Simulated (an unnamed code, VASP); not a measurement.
Ti: VASP beside the unnamed code

File INCAR:

```
SYSTEM = Ti
ALGO = Fast
EDIFF = 1E-7
ENCUT = 520
GGA = CA
ISIF = 2
ISMEAR = 0
LASPH = .True.
LCHARG = .False.
LREAL = .False.
LWAVE = .False.
NBANDS = 12
NELM = 60
PREC = Accurate
SIGMA = 0.15
```

KPOINTS

```
k-points
0
Gamma
  22 22 22
  0 0 0
```

Contents of POSCAR:

```
Ti
1.0
    0.0000000000      2.1060324816      1.9495542682
    2.1060324816      0.0000000000      1.9495542682
    2.1060324816      2.1060324816      0.0000000000
Ti
1
Direct
    0.0000000000      0.0000000000      0.0000000000
```

Input for the unnamed code:

```yaml
crystal:
  lattice:
    - [0.0, 2.1060324816, 1.9495542682]
    - [2.1060324816, 0.0, 1.9495542682]
    - [2.1060324816, 2.1060324816, 0.0]
  atoms:
    - { symbol: Ti, position: [0.0, 0.0, 0.0] }
basis:
  ecutwfc: 520.0
kpoints:
  mp_grid: { grid: [22, 22, 22] }
hamiltonian:
  xc: lda
  pseudopotentials: { kind: paw, paw: { folder: soft_1 } }
scf:
  occupations: { method: gaussian, width: 0.15 }
output:
  forces: true
  stress: true
  eigenvalues: true
```

Alike in both runs: task single point; functional LDA; k mesh 22 × 22 × 22; occupations gaussian, width 0.15 eV; no spin polarisation.

|  | VASP | unnamed code |
| --- | --- | --- |
| version | VASP 6.6.1 | unnamed code |
| potentials or method | VASP PAW LDA potentials, release 64 (Ti_sv) | scalar-relativistic, plane waves, PAW |
| plane-wave cutoff (eV) | 520 | 520 |
| valence electrons in the cell | 12 | 12 |

VASP gave:

| Quantity | Value |
| --- | --- |
| gap on the k mesh at the Fermi level (eV) | none |
| pressure (GPa) | -8.3 |
| traceless stress, the component that is largest in VASP (GPa) | 1.51 |

Problem. Estimate the unnamed code's values.

Solution. gap on the k mesh at the Fermi level (eV): none; pressure (GPa): -8.2; traceless stress, the component that is largest in VASP (GPa): 1.51.

The unnamed code warns that its potentials were made for another functional, while VASP's fit it. LDA's correlation is that of Perdew and Zunger in VASP and of Perdew and Wang (1992) in the unnamed code. A gap of «none» marks a metal or a gap that the smearing closes.

Run times:

|  | VASP | unnamed code |
| --- | --- | --- |
| wall time | not given | 3.5 s |
| run on | 1 core | 1 thread |
| processor | Intel Xeon Platinum 8559C (Emerald Rapids) | AMD EPYC 9R45 (Zen 5) |
| launch command | `mpirun -np 1 vasp_std > vasp.out` | `dft run input.yaml --threads 1 --pin off --max-ram 2048MiB --backend cpu --events-out ev --progress --plain --runs-dir out` |

Each time is that of a single run on a host shared with other jobs, which can slow it. A run may also have computed things that aren't shown. The unnamed code was a development build. These times show the scale of the cost.
